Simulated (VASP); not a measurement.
# Sr (Im-3m) in VASP: further runs, part 2 of 2

VASP 6.6.1.

## 3. Relaxation of cell and atoms, PBEsol

This run uses another cell than the first one, of 66.80 Å³/atom.

Input file INCAR:

```
PREC = Accurate
ENCUT = 600
EDIFF = 1E-7
ISMEAR = 0
SIGMA = 0.1
LREAL = F
LASPH = T
NELM = 80
ALGO = Normal
ISIF = 3
LWAVE = F
LCHARG = F
GGA = PS
IBRION = 2
NSW = 80
EDIFFG = -0.01
```

Input file KPOINTS:

```
Automatic mesh
0
Gamma
  12 12 12
```

Input file POSCAR:

```
Sr
1.0
   -2.5560805480      2.5560805480      2.5560805480
    2.5560805480     -2.5560805480      2.5560805480
    2.5560805480      2.5560805480     -2.5560805480
Sr
1
Direct
    0.0000000000      0.0000000000      0.0000000000
```

Potentials or basis: VASP PAW PBE potentials, release 64 (Sr_sv).

Launch:

```
> cat potpaw_PBE.64/Sr_sv/POTCAR > POTCAR
> mpirun -np 1 vasp_std > vasp.out
```

OUTCAR:

```text
PREC = Accurate
   ENCUT = 600
   EDIFF = 1E-7
   ISMEAR = 0
   LREAL = F
   LASPH = T
   NELM = 80
   ISIF = 3
   GGA = PS
   IBRION = 2
   NSW = 80
   EDIFFG = -0.01

 ion  position               nearest neighbor table
   1  0.000  0.000  0.000-

  LATTYP: Found a body centered cubic cell.
 ALAT       =     5.1121610960

  Lattice vectors:

 A1 = (  -2.5560805480,   2.5560805480,   2.5560805480)
 A2 = (   2.5560805480,  -2.5560805480,   2.5560805480)
 A3 = (   2.5560805480,   2.5560805480,  -2.5560805480)

Analysis of symmetry for initial positions (statically):
=====================================================================
 Subroutine PRICEL returns:
 Original cell was already a primitive cell.

 Routine SETGRP: Setting up the symmetry group for a
 body centered cubic supercell.

 Subroutine GETGRP returns: Found 48 space group operations
 (whereof 48 operations were pure point group operations)
 out of a pool of 48 trial point group operations.

The static configuration has the point symmetry O_h .

Analysis of symmetry for dynamics (positions and initial velocities):
=====================================================================
 Subroutine PRICEL returns:
 Original cell was already a primitive cell.

 Routine SETGRP: Setting up the symmetry group for a
 body centered cubic supercell.

 Subroutine GETGRP returns: Found 48 space group operations
 (whereof 48 operations were pure point group operations)
 out of a pool of 48 trial point group operations.

The dynamic configuration has the point symmetry O_h .

 Subroutine INISYM returns: Found 48 space group operations
 (whereof 48 operations are pure point group operations),
 and found     1 'primitive' translations

----------------------------------------------------------------------------------------

                                     Primitive cell

  volume of cell :      66.8011

  direct lattice vectors                    reciprocal lattice vectors
    -2.556080548  2.556080548  2.556080548     0.000000000  0.195611989  0.195611989
     2.556080548 -2.556080548  2.556080548     0.195611989  0.000000000  0.195611989
     2.556080548  2.556080548 -2.556080548     0.195611989  0.195611989  0.000000000

  length of vectors
     4.427261377  4.427261377  4.427261377     0.276637128  0.276637128  0.276637128

  position of ions in fractional coordinates (direct lattice)
     0.000000000  0.000000000  0.000000000

  ion indices of the primitive-cell ions
   primitive index   ion index
                 1           1

----------------------------------------------------------------------------------------

 KPOINTS: Automatic mesh

Automatic generation of k-mesh.
 Grid dimensions read from file:
 generate k-points for:   12   12   12

 Generating k-lattice:

  Cartesian coordinates                     Fractional coordinates (reciprocal lattice)
     0.000000000  0.016300999  0.016300999     0.083333333  0.000000000  0.000000000
     0.016300999  0.000000000  0.016300999     0.000000000  0.083333333  0.000000000
[... 43 lines left out ...]
   dimension x,y,z NGX =    36 NGY =   36 NGZ =   36
   dimension x,y,z NGXF=    72 NGYF=   72 NGZF=   72
   ions per type =               1
   NGX,Y,Z   is equivalent  to a cutoff of  13.52, 13.52, 13.52 a.u.
   NGXF,Y,Z  is equivalent  to a cutoff of  27.04, 27.04, 27.04 a.u.
 SYSTEM =  unknown system
   PREC   = accura    normal or accurate (medium, high low for compatibility)
   ISTART =      0    job   : 0-new  1-cont  2-samecut
   ICHARG =      2    charge: 1-file 2-atom 10-const
   ISPIN  =      1    spin polarized calculation?
   LNONCOLLINEAR =      F non collinear calculations
   LSORBIT =      F    spin-orbit coupling
   LASPH  =      T    aspherical Exc in radial PAW
   ENCUT  =  600.0 eV  44.10 Ry    6.64 a.u.   8.84  8.84  8.84*2*pi/ulx,y,z
   NELM   =     80;   NELMIN=  2; NELMDL= -5     # of ELM steps
   EDIFF  = 0.1E-06   stopping-criterion for ELM
   LREAL  =      F    real-space projection
   EDIFFG = -.1E-01   stopping-criterion for IOM
   NSW    =     80    number of steps for IOM
   IBRION =      2    ionic relax: 0-MD 1-quasi-New 2-CG
   NFREE  =      1    steps in history (QN), initial steepest desc. (CG)
   ISIF   =      3    stress and relaxation
   ISYM   =      2    0-nonsym 1-usesym 2-fastsym
   POTIM  = 0.5000    time-step for ionic-motion
   TEBEG  =    0.0;   TEEND  =   0.0 temperature during run
   PSTRESS=    0.0 pullay stress
   NELECT =      10.0000    total number of electrons
   NUPDOWN=      -1.0000    fix difference up-down
   EMIN   =  10.00;   EMAX   =-10.00  energy-range for DOS
   EFERMI =   0.00;   METHOD = LEGACY
   ISMEAR =     0;   SIGMA  =   0.10  broadening in eV -4-tet -1-fermi 0-gaus
   EFERMI_NEDOS =   21; number of points for ismear=-14 and -15
   IALGO  =     38    algorithm
   IMIX   =      4    mixing-type and parameters
     AMIX     =   0.40;   BMIX     =  1.00
     AMIX_MAG =   1.60;   BMIX_MAG =  1.00
  volume/ion in A,a.u.               =      66.80       450.80
  Fermi-wavevector in a.u.,A,eV,Ry     =   0.869255  1.642653 10.280609  0.755603
  Thomas-Fermi vector in A             =   1.988050
   LORBIT       =      0    0 simple, 1 ext, 2 COOP (PROOUT), +10 PAW based schemes
   GGA     = PS    functional components
   LHFCALC =     F    Hartree Fock is set to
   AEXX    =    0.0000 exact exchange contribution
   IVDW    =     0    specifies the selected vdW correction
   LEPSILON=     F    determine dielectric tensor
   LRPA    =     F    only Hartree local field effects (RPA)
 conjugate gradient relaxation of ions
 non-spin polarized calculation
 Gauss-broadening in eV      SIGMA  =   0.10
  energy-cutoff  :      600.00
  volume of cell :       66.80
 maximum number of plane-waves:      2255
   NGX = 17   NGY = 17   NGZ = 17

--------------------------------------- Ionic step        1  -------------------------------------------

 number of electron      10.0000000 magnetization

 Free energy of the ion-electron system (eV)
  ---------------------------------------------------
  ext. energy  EPLUGINS =         0.00000000
  ---------------------------------------------------
  free energy    TOTEN  =        -1.71425304 eV

  energy without entropy =       -1.70489366  energy(sigma->0) =       -1.70957335

------------------------ aborting loop because EDIFF is reached ----------------------------------------

  FORCE on cell =-STRESS in cart. coord.  units (eV):
  Direction    XX          YY          ZZ          XY          YZ          ZX
  --------------------------------------------------------------------------------------
  -------------------------------------------------------------------------------------
  Total       -0.8582770     -0.8582770     -0.8582770     -0.0000000      0.0000000      0.0000000
  in kB      -20.5851696    -20.5851696    -20.5851696     -0.0000000      0.0000000      0.0000000
  external PRESSURE =     -20.5851696 kB  Pullay stress =       0.0000000 kB
[... 127 lines left out ...]
--------------------------------------- Ionic step        5  -------------------------------------------

 number of electron      10.0000000 magnetization

 Free energy of the ion-electron system (eV)
  ---------------------------------------------------
  ext. energy  EPLUGINS =         0.00000000
  ---------------------------------------------------
  free energy    TOTEN  =        -1.83990197 eV

  energy without entropy =       -1.83453410  energy(sigma->0) =       -1.83721804

 E-fermi :   1.7469     XC(G=0):  -7.6634

 val. band max:        1.7117862596   @ k =   0.3333   0.2500   0.0833
 cond. band min:       1.7545278908   @ k =  -0.4167  -0.4167   0.2500
 fundamental gap:      0.0427416311
 Fermi energy:         1.7468892743

 k-point     1 :       0.0000    0.0000    0.0000
  band No.  band energies     occupation
      1     -34.6356      2.00000
      2     -16.5194      2.00000
      3     -16.5194      2.00000
      4     -16.5194      2.00000
      5      -2.0137      2.00000
      6       4.1997      0.00000
      7       4.1997      0.00000
      8       4.1997      0.00000
      9       5.6318      0.00000
[... 265 lines left out ...]
 k-point    24 :       0.4167    0.0833    0.0833
  band No.  band energies     occupation
      1     -34.6134      2.00000
      2     -16.7624      2.00000
      3     -16.6159      2.00000
      4     -16.5369      2.00000
      5       0.9513      2.00000
      6       2.0664      0.00001
      7       2.7559      0.00000
      8       5.5783      0.00000
      9       6.1984      0.00000

 [... further k-points ...]

------------------------ aborting loop because EDIFF is reached ----------------------------------------

  FORCE on cell =-STRESS in cart. coord.  units (eV):
  Direction    XX          YY          ZZ          XY          YZ          ZX
  --------------------------------------------------------------------------------------
  -------------------------------------------------------------------------------------
  Total       -0.0060588     -0.0060588     -0.0060588     -0.0000000     -0.0000000      0.0000000
  in kB       -0.1901188     -0.1901188     -0.1901188     -0.0000000     -0.0000000      0.0000000
  external PRESSURE =      -0.1901188 kB  Pullay stress =       0.0000000 kB
[... 16 lines left out ...]
  FREE ENERGIE OF THE ION-ELECTRON SYSTEM (eV)
  ---------------------------------------------------
  free  energy   TOTEN  =        -1.8399019749 eV

  energy  without entropy=       -1.8345340960  energy(sigma->0) =       -1.83721804

 reached required accuracy - stopping structural energy minimisation
```

OSZICAR:

```text
N       E                     dE             d eps       ncg     rms          rms(c)
DAV:   1     0.460503402500E+02    0.46050E+02   -0.50082E+03  1296   0.104E+03
DAV:   2     0.519225953004E+00   -0.45531E+02   -0.44916E+02  1387   0.177E+02
DAV:   3    -0.161910242211E+01   -0.21383E+01   -0.21213E+01  2002   0.329E+01
[... 55 lines left out ...]
DAV:   6    -0.183990215083E+01   -0.14534E-05   -0.24229E-06  1864   0.118E-02    0.888E-03
DAV:   7    -0.183990168312E+01    0.46770E-06   -0.83037E-07  2136   0.812E-03    0.191E-03
DAV:   8    -0.183990178681E+01   -0.10369E-06   -0.23473E-08   762   0.143E-03    0.149E-03
DAV:   9    -0.183990198825E+01   -0.20144E-06   -0.19662E-08   686   0.205E-03    0.535E-04
DAV:  10    -0.183990197487E+01    0.13380E-07   -0.51291E-09   667   0.486E-04
   5 F= -.18399020E+01 E0= -.18372180E+01  d E =-.125649E+00
```

CONTCAR:

```text
Sr
   1.00000000000000
    -2.3370587818966482    2.3370587818966482    2.3370587818966482
     2.3370587818966482   -2.3370587818966482    2.3370587818966482
     2.3370587818966482    2.3370587818966482   -2.3370587818966482
  Sr
     1
Direct
     0.0000000000000000    0.0000000000000000    0.0000000000000000

  0.00000000E+00  0.00000000E+00  0.00000000E+00
```

Run time: 4.9 min. Hardware: 1 thread of Intel Xeon 8259CL, shared host; peak memory 0.25 GiB.

What came out:

```yaml
Free_energy: -1.8399 eV
Relaxed_volume: 51.06 Å³/atom
Relaxed_cell: a = 4.048 Å, b = 4.048 Å, c = 4.048 Å, α = 109.47°, β = 109.47°, γ = 109.47°
Space_group_after_relaxing_to_0.1_Å: Im-3m (No. 229)
Energy_gained_by_relaxing: 125.6 meV/atom
Ionic_steps: 5
Pressure_after_relaxing: 0.0 GPa
Band_gap_on_the_k_mesh: zero (bands 5 and 6 overlap by 0.60 eV)
```

The path:
```
step  energy change (eV)  largest force (eV/Å)  pressure (GPa)  volume (Å³)
   1              0.0000                0.0000           -2.06        66.80
   2             -0.0874                0.0000           -1.39        58.84
   3             -0.1244                0.0000           -0.31        52.30
   4             -0.1256                0.0000            0.05        50.77
   5             -0.1256                0.0000           -0.02        51.06
```

Final structure:
```yaml
crystal:
  lattice:
    - [-2.33706, 2.33706, 2.33706]
    - [2.33706, -2.33706, 2.33706]
    - [2.33706, 2.33706, -2.33706]
  atoms:
    - { symbol: Sr, position: [0.00000, 0.00000, 0.00000] }
```

Caveat: the volume moved by over 15 % at a fixed basis, so the end points are rough; the PAW data sets were made with another functional, which shifts forces and pressure a little.
